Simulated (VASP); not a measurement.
Here is a VASP 6.6.1 calculation.

POSCAR

```
CuAu
1.0
    1.4430568479      0.8331492596      4.2561707609
   -1.4430568479      0.8331492596      4.2561707609
    0.0000000000     -1.6662985192      4.2561707609
Au Cu
1 1
Direct
    0.0000000000      0.0000000000      0.0000000000
    0.5000000000      0.5000000000      0.5000000000
```

File INCAR.step1:

```
ALGO = Normal
EDIFF = 1E-5
EDIFFG = -0.005
ENCUT = 650
GGA = PE
GGA_COMPAT = False
IBRION = 2
ISIF = 3
ISMEAR = -1
KPAR = 8
LASPH = True
LCHARG = False
LREAL = False
LWAVE = True
NELM = 120
NELMIN = 4
NSW = 100
PREC = Accurate
SIGMA = 0.05
```

The input INCAR.step2:

```
ALGO = Normal
EDIFF = 1E-7
EDIFFG = -0.01
ENCUT = 650
GGA_COMPAT = False
IBRION = 2
ISIF = 3
ISMEAR = -1
ISTART = 1
KPAR = 8
LASPH = True
LCHARG = False
LMIXTAU = True
LREAL = False
LWAVE = False
METAGGA = R2SCAN
NELM = 120
NELMIN = 4
NSW = 60
PREC = Accurate
SIGMA = 0.05
```

File KPOINTS:

```
k-points
0
Gamma
  11 11 11
```

Potentials or basis: VASP PAW PBE potentials, release 64 (Au, Cu).

Launch:

```console
$ cat potpaw_PBE.64/Au/POTCAR potpaw_PBE.64/Cu/POTCAR > POTCAR
$ cp INCAR.step1 INCAR
$ mpirun -np 8 vasp_std > vasp.out
$ cp INCAR.step2 INCAR
$ mpirun -np 8 vasp_std > vasp.out
```

Q: Predict the band gap on the k mesh.

A: Zero (bands 11 and 12 overlap by 4.57 eV).

Q: What does it give for the relaxed cell?

A: a = 4.605 Å, b = 4.605 Å, c = 4.605 Å, α = 35.68°, β = 35.68°, γ = 35.68°.

Q: What does it give for the relaxed volume?

A: 14.85 Å³/atom.

Stress tensor (GPa, compression positive):
```
 0.04  0.00  0.00
 0.00  0.04  0.00
 0.00  0.00 -0.05
```

Caveat: the PAW data sets were made with another functional, which shifts forces and pressure a little; spin-orbit coupling is left out, which moves the levels of the heavy elements.

The r2SCAN cell relaxation behind this (2 atoms in its input) took 9.7 min of wall time on 8 MPI ranks of Intel Xeon 6975P-C (Granite Rapids). The host was shared with other jobs, which can slow a run.
